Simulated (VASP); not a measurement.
# Sn (I4_1/amd) in VASP: electric field gradients with LDA

Aim: the electric field gradients of Sn with LDA.

Everything below comes from runs of VASP 6.6.1. Logs are shortened: lines on timing, memory, paths and dates and some standing lists are left out, and cuts for length are marked.

## (1) The cell of the first run

It takes space group I4_1/amd (No. 141, tetragonal). Conventional cell: a = 4.728 Å, b = 4.728 Å, c = 6.491 Å, α = 90.00°, β = 90.00°, γ = 90.00°. Within 3.8 Å of Sn (site symmetry -4m2) lie 4 Sn at 2.87 Å.

## (2) Electric field gradients, LDA (equal xx and yy strain of +3 %)

INCAR reads:

```
SYSTEM = Sn
PREC = Accurate
ENCUT = 400
EDIFF = 1E-8
ISMEAR = -1
SIGMA = 0.03
LREAL = .FALSE.
LASPH = .TRUE.
NELM = 120
ALGO = Normal
ISIF = 2
LWAVE = .FALSE.
LCHARG = .FALSE.
GGA = CA
LEFG = .TRUE.
NBANDS = 21
GGA_COMPAT = .FALSE.
```

KPOINTS reads:

```
Automatic mesh
0
G
  9 9 9
  0 0 0
```

POSCAR reads:

```
Sn
1.0
    0.0000000000      3.3429680000      3.2456000000
    3.3429680000      0.0000000000      3.2456000000
    3.3429680000      3.3429680000      0.0000000000
Sn
2
Direct
    0.5000000000      0.5000000000      0.5000000000
    0.7500000000      0.7500000000      0.7500000000
```

Potentials or basis: VASP PAW LDA potentials, release 64 (Sn_d).

Launch:

```bash
$ cat potpaw_LDA.64/Sn_d/POTCAR > POTCAR
$ mpirun -np 1 vasp_std > vasp.out
```

OUTCAR:

```text
SYSTEM = Sn
   PREC = Accurate
   ENCUT = 400
   EDIFF = 1E-8
   ISMEAR = -1
   LREAL = .FALSE.
   LASPH = .TRUE.
   NELM = 120
   ISIF = 2
   GGA = CA

 ion  position               nearest neighbor table
   1  0.500  0.500  0.500-   2 2.87   2 2.87   2 2.87   2 2.87
   2  0.750  0.750  0.750-   1 2.87   1 2.87   1 2.87   1 2.87

  LATTYP: Found a body centered tetragonal cell.
 ALAT       =     4.7276706842
 C/A-ratio  =     1.3730228761

  Lattice vectors:

 A1 = (   0.0000000000,  -3.3429680000,  -3.2456000000)
 A2 = (   0.0000000000,   3.3429680000,  -3.2456000000)
 A3 = (   3.3429680000,   0.0000000000,   3.2456000000)

Analysis of symmetry for initial positions (statically):
=====================================================================
 Subroutine PRICEL returns:
 Original cell was already a primitive cell.

 Routine SETGRP: Setting up the symmetry group for a
 body centered tetragonal supercell.

 Subroutine GETGRP returns: Found 16 space group operations
 (whereof  8 operations were pure point group operations)
 out of a pool of 16 trial point group operations.

The static configuration has the point symmetry D_2d.
 The point group associated with its full space group is D_4h.

Analysis of symmetry for dynamics (positions and initial velocities):
=====================================================================
 Subroutine PRICEL returns:
 Original cell was already a primitive cell.

 Routine SETGRP: Setting up the symmetry group for a
 body centered tetragonal supercell.

 Subroutine GETGRP returns: Found 16 space group operations
 (whereof  8 operations were pure point group operations)
 out of a pool of 16 trial point group operations.

The dynamic configuration has the point symmetry D_2d.
 The point group associated with its full space group is D_4h.

 Subroutine INISYM returns: Found 16 space group operations
 (whereof  8 operations are pure point group operations),
 and found     1 'primitive' translations

----------------------------------------------------------------------------------------

                                     Primitive cell

  volume of cell :      72.5420

  direct lattice vectors                    reciprocal lattice vectors
[... 121 lines left out ...]
 maximum number of plane-waves:      1333
   NGX = 15   NGY = 15   NGZ = 15

 number of electron      28.0000027 magnetization

 Free energy of the ion-electron system (eV)
  ---------------------------------------------------
  ext. energy  EPLUGINS =         0.00000000
  ---------------------------------------------------
  free energy    TOTEN  =        -8.89568540 eV

  energy without entropy =       -8.89437984  energy(sigma->0) =       -8.89503262

 E-fermi :   4.6631     XC(G=0):  -8.9403

 val. band max:        4.6269791377   @ k =  -0.1111   0.0000   0.1111
 cond. band min:       4.6845123523   @ k =   0.1111  -0.0000   0.0000
 fundamental gap:      0.0575332146
 Fermi energy:         4.6630853035

 k-point     1 :       0.0000    0.0000    0.0000
  band No.  band energies     occupation
      1     -16.7599      2.00000
      2     -16.7505      2.00000
      3     -16.7505      2.00000
      4     -16.7012      2.00000
      5     -16.6988      2.00000
      6     -16.4402      2.00000
[... 565 lines left out ...]
     20      14.1867      0.00000
     21      14.6877      0.00000

 [... further k-points ...]

------------------------ aborting loop because EDIFF is reached ----------------------------------------

  FORCE on cell =-STRESS in cart. coord.  units (eV):
  Direction    XX          YY          ZZ          XY          YZ          ZX
  --------------------------------------------------------------------------------------
  -------------------------------------------------------------------------------------
  Total       -1.2840148     -1.2840148     -0.9190820      0.0000000      0.0000000      0.0000000
  in kB      -28.3590168    -28.3590168    -20.2990367      0.0000000      0.0000000      0.0000000
  external PRESSURE =     -25.6723567 kB  Pullay stress =       0.0000000 kB

 VOLUME and BASIS-vectors are now :
 -----------------------------------------------------------------------------
  energy-cutoff  :      400.00
  volume of cell :       72.54
      direct lattice vectors                 reciprocal lattice vectors
     0.000000000  3.342968000  3.245600000    -0.149567690  0.149567690  0.154054720
     3.342968000  0.000000000  3.245600000     0.149567690 -0.149567690  0.154054720
     3.342968000  3.342968000  0.000000000     0.149567690  0.149567690 -0.154054720

 POSITION                                       TOTAL-FORCE (eV/Angst)
 -----------------------------------------------------------------------------------
      3.34297      3.34297      3.24560        -0.000000     -0.000000     -0.000000
      5.01445      5.01445      4.86840         0.000000      0.000000      0.000000
 -----------------------------------------------------------------------------------
    total drift:                                0.000000     -0.000000      0.000000

  FREE ENERGIE OF THE ION-ELECTRON SYSTEM (eV)
  ---------------------------------------------------
  free  energy   TOTEN  =        -8.8956853981 eV

  energy  without entropy=       -8.8943798431  energy(sigma->0) =       -8.89503262

 Electric field gradients (V/A^2)
---------------------------------------------------------------------
 ion       V_xx      V_yy      V_zz      V_xy      V_xz      V_yz
---------------------------------------------------------------------
   1      -3.445    -3.445     6.890     0.003    -0.002    -0.002
   2      -3.445    -3.445     6.890     0.003    -0.002    -0.002
---------------------------------------------------------------------

 Electric field gradients after diagonalization (V/A^2)
 (convention: |V_zz| > |V_xx| > |V_yy|)
----------------------------------------------------------------------
 ion       V_xx      V_yy      V_zz     asymmetry (V_yy - V_xx)/ V_zz
----------------------------------------------------------------------
   1      -3.448    -3.442     6.890       0.001
   2      -3.448    -3.442     6.890       0.001
----------------------------------------------------------------------

           NMR quadrupolar parameters

 Cq : quadrupolar parameter    Cq=e*Q*V_zz/h
 eta: asymmetry parameters     (V_yy - V_xx)/ V_zz
 Q  : nuclear electric quadrupole moment in mb (millibarn)
----------------------------------------------------------------------
 ion       Cq(MHz)       eta       Q (mb)
----------------------------------------------------------------------
   1       0.017       0.001       1.000
   2       0.017       0.001       1.000
----------------------------------------------------------------------
```

OSZICAR:

```text
N       E                     dE             d eps       ncg     rms          rms(c)
DAV:   1     0.214425242431E+03    0.21443E+03   -0.13133E+04  3190   0.165E+03
DAV:   2     0.144564141734E+02   -0.19997E+03   -0.19577E+03  3170   0.398E+02
DAV:   3    -0.824950551164E+01   -0.22706E+02   -0.22604E+02  3760   0.133E+02
DAV:   4    -0.897862111532E+01   -0.72912E+00   -0.72895E+00  3545   0.276E+01
DAV:   5    -0.900301603312E+01   -0.24395E-01   -0.24395E-01  4555   0.481E+00    0.299E+00
DAV:   6    -0.893108038206E+01    0.71936E-01   -0.33806E-02  4123   0.203E+00    0.170E+00
DAV:   7    -0.889513659887E+01    0.35944E-01   -0.52226E-02  3460   0.204E+00    0.139E-01
DAV:   8    -0.889560637194E+01   -0.46977E-03   -0.50962E-03  3603   0.817E-01    0.465E-02
DAV:   9    -0.889568254629E+01   -0.76174E-04   -0.17392E-04  4282   0.111E-01    0.158E-02
DAV:  10    -0.889568509979E+01   -0.25535E-05   -0.95289E-06  3890   0.271E-02    0.331E-03
DAV:  11    -0.889568538963E+01   -0.28984E-06   -0.10240E-06  3840   0.634E-03    0.130E-03
DAV:  12    -0.889568539807E+01   -0.84415E-08   -0.57372E-08  3522   0.180E-03
   1 F= -.88956854E+01 E0= -.88950326E+01  d E =-.130556E-02
```

It took 86 s on 1 thread of Intel Xeon 8259CL, shared host; peak memory 0.19 GiB.

What came out:

| Quantity | Value |
| --- | --- |
| Free energy | -8.8957 eV |
| Pressure | -2.6 GPa |
| Band gap on the k mesh | zero (bands 14 and 15 overlap by 0.23 eV) |
| Largest electric field gradient by atom | Sn +6.9 V/Å² |

Levels at points of the mesh, in eV from the Fermi level:
| k point | band 11 | band 12 | band 13 | band 14 | band 15 | band 16 | band 17 | band 18 |
| --- | --- | --- | --- | --- | --- | --- | --- | --- |
| (0.00, 0.00, 0.00) | -10.17 | -1.12 | 0.11 | 0.11 | 0.29 | 2.15 | 2.27 | 2.27 |

Electric field gradients, principal values (V/Å²):
```
atom   least  middle  greatest (by size)
1 Sn  -3.442  -3.448               6.890
2 Sn  -3.442  -3.448               6.890
```

Caveat: the cell differs from its parent crystal (equal xx and yy strain of +3 %); without QUAD_EFG the Cq values of the log hold for a quadrupole moment of 1 mb, not for the nuclei; spin-orbit coupling is left out, which moves the levels of the heavy elements.

The gap in the log of VASP goes by the Fermi energy; the results here count the filled bands.